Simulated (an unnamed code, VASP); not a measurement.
**In2Te2S in VASP and in the unnamed code**

```
In Te S
1.0
     5.93416    0.00000    0.00000
     0.00000    5.93416    0.00000
     0.00000    0.00000    4.91473
In Te S
2 2 1
Direct
  0.50000 0.00000 0.00000
  0.00000 0.50000 0.00000
  0.00000 0.00000 0.00000
  0.50000 0.50000 0.50000
  0.00000 0.00000 0.50000
```

Alike in both runs: functional PBE; k mesh 6 × 6 × 8; occupations gaussian, width 0.1 eV; no spin polarisation.

The unnamed code relaxed the structure, and its values are those at the end. VASP's run is a single point on that final structure, the one shown.

|  | VASP | unnamed code |
| --- | --- | --- |
| version | VASP 6.6.1 | unnamed code |
| potentials or method | VASP PAW PBE potentials, release 64 (In_d, Te, S) | scalar-relativistic, plane waves, PAW |
| plane-wave cutoff (eV) | 520 | 420 |
| valence electrons in the cell | 44 | 64 |

|  | VASP | unnamed code | unnamed code less VASP |
| --- | --- | --- | --- |
| gap on the k mesh at the Fermi level (eV) | none | none | - |
| pressure (GPa) | 0.0 | 0.0 | +0.04 |

A gap of «none» marks a metal or a gap that the smearing closes. VASP's potentials hold 44 valence electrons a cell and the unnamed code's 64, so a difference there can come from the potentials and not from the codes.

Spin-orbit coupling is off throughout.

Cost of the runs:

|  | VASP | unnamed code |
| --- | --- | --- |
| wall time | not given | 159 s |
| run on | 1 core | 1 thread |
| processor | AMD EPYC 9R14 (Zen 4) | Intel Xeon at 2.5 GHz (Skylake/Cascade Lake) |
| launch command | `mpirun -np 1 vasp_std > vasp.out` | `dft run input.yaml --threads 1 --pin off --max-ram 2560MiB --backend cpu --events-out ev --progress --plain --runs-dir out` |

Each time is that of a single run on a shared host, so it is rough. The unnamed code's time covers its whole relaxation, of 4 steps. The unnamed code was a development build. These times show the scale of the cost.
